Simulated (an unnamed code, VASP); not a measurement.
## Pd in VASP and in the unnamed code

```xyz
2
Lattice="2.7837 0.0000 0.0000 -1.3918 2.4107 0.0000 0.0000 0.0000 4.6289" Properties=species:S:1:pos:R:3 pbc="T T T"
Pd    0.0000    1.6071    1.1572
Pd    1.3918    0.8036    3.4717
```

Alike in both runs: task relaxation of cell and atoms; functional RPBE; dispersion D3(BJ); k mesh 11 × 11 × 6; occupations fermi-dirac, width 0.05 eV; no spin polarisation.

|  | VASP | unnamed code |
| --- | --- | --- |
| version | VASP 6.6.1 | unnamed code |
| potentials or method | VASP PAW PBE potentials, release 64 (Pd) | unnamed-code PAW |
| plane-wave cutoff (eV) | 600 | 420 |
| valence electrons in the cell | 20 | 36 |

VASP gave:

- gap on the k mesh at the Fermi level, each at its own relaxed structure (eV): none
- relaxed volume (Å³/atom): 12.97
- relaxed cell length with the largest relative difference (Å): 4.346

Task: What did the unnamed code give for the same quantities?

Result: gap on the k mesh at the Fermi level, each at its own relaxed structure (eV): none; relaxed volume (Å³/atom): 12.99; relaxed cell length with the largest relative difference (Å): 4.349.

VASP's potentials were made for PBE, not for RPBE. A gap of «none» marks a metal or a gap that the smearing closes. VASP's potentials hold 20 valence electrons a cell and the unnamed code's 36, so a difference there can come from the potentials and not from the codes.

Noted on VASP's run: the volume moved by over 15 %. Noted on the unnamed code's run: the volume moved by over 15 %; the plane-wave basis is chosen anew once the cell has moved, so the energies of steps on either side of that aren't comparable.

Run times:

- unnamed code: 7.8 s of wall time on 2 threads of an Arm Neoverse V2, started by `dft run input.yaml --threads 2 --pin off --max-ram 5632MiB --backend cpu --events-out ev --progress --plain --runs-dir out`.

Each run was timed once on a host shared with other jobs, which can slow it. The unnamed code's time covers its whole relaxation, of 8 steps. The unnamed code was a development build.
